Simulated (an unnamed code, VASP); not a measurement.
# One calculation of AlNi3, two programs

The input POSCAR:

```
AlNi3
1.0
    0.0000000000      2.8018887551      2.8018887551
    2.8018887551      0.0000000000      2.8018887551
    2.8018887551      2.8018887551      0.0000000000
Al Ni
1 3
Direct
    0.5000000000      0.5000000000      0.5000000000
    0.2500000000      0.2500000000      0.2500000000
    0.0000000000      0.0000000000      0.0000000000
    0.7500000000      0.7500000000      0.7500000000
```

File INCAR.step1:

```
SYSTEM = AlNi3
  ALGO = Normal
  EDIFF = 1E-4
  ENCUT = 520
  GGA = PE
  ISMEAR = 1
  LASPH = .TRUE.
  LCHARG = .FALSE.
  LREAL = .FALSE.
  LWAVE = .TRUE.
  NBANDS = 24
  NELM = 80
  PREC = Accurate
  SIGMA = 0.5
```

Contents of INCAR.step2:

```
SYSTEM = AlNi3
  ALGO = Normal
  EDIFF = 1E-6
  ENCUT = 520
  ISIF = 2
  ISMEAR = 1
  ISTART = 1
  LASPH = .TRUE.
  LCHARG = .FALSE.
  LMIXTAU = .TRUE.
  LREAL = .FALSE.
  LWAVE = .FALSE.
  METAGGA = R2SCAN
  NBANDS = 24
  NELM = 80
  PREC = Accurate
  SIGMA = 0.5
```

Contents of KPOINTS:

```
k-points
0
G
  14 14 14
  0 0 0
```

Input for the unnamed code:

```yaml
crystal:
  lattice:
    - [0.0, 2.8018887551, 2.8018887551]
    - [2.8018887551, 0.0, 2.8018887551]
    - [2.8018887551, 2.8018887551, 0.0]
  atoms:
    - { symbol: Al, position: [0.5, 0.5, 0.5] }
    - { symbol: Ni, position: [0.25, 0.25, 0.25] }
    - { symbol: Ni, position: [0.0, 0.0, 0.0] }
    - { symbol: Ni, position: [0.75, 0.75, 0.75] }
basis:
  ecutwfc: 500
kpoints:
  mp_grid: { grid: [14, 14, 14] }
hamiltonian:
  xc: r2scan
scf:
  occupations: { method: methfessel_paxton, width: 0.5 }
output:
  forces: true
  stress: true
  eigenvalues: true
```

Alike in both runs: task single point; functional r2SCAN; k mesh 14 × 14 × 14; occupations methfessel-paxton of order 1, width 0.5 eV; no spin polarisation.

|  | VASP | unnamed code |
| --- | --- | --- |
| version | VASP 6.6.1 | unnamed code |
| potentials or method | VASP PAW PBE potentials, release 64 (Al, Ni) | scalar-relativistic, plane waves, PAW |
| plane-wave cutoff (eV) | 520 | 500 |
| valence electrons in the cell | 33 | 57 |

```tsv
	VASP	unnamed code	unnamed code less VASP
gap on the k mesh at the Fermi level (eV)	none	none	-
pressure (GPa)	-0.2	-0.3	-0.11
```

VASP's potentials were made for PBE, not for r2SCAN. A gap of «none» marks a metal or a gap that the smearing closes. The functional is the same, so the differences come from potentials, cutoffs and numerics. VASP's potentials hold 33 valence electrons a cell and the unnamed code's 57, so a difference there can come from the potentials and not from the codes.

How long it took:

|  | unnamed code | VASP |
| --- | --- | --- |
| wall time | 22 s | not given |
| run on | 1 thread | 1 core |
| processor | virtual AMD Turin (Zen 5) | Intel Xeon 6975P-C (Granite Rapids) |
| launch command | `dft run input.yaml --threads 1 --pin off --max-ram 2560MiB --backend cpu --events-out ev --progress --plain --runs-dir out` | `mpirun -np 1 vasp_std > vasp.out` |

Each time is that of a single run on a host shared with other jobs, which can slow it. A run may also have computed things that aren't shown. The unnamed code was a development build. These times show the scale of the cost.
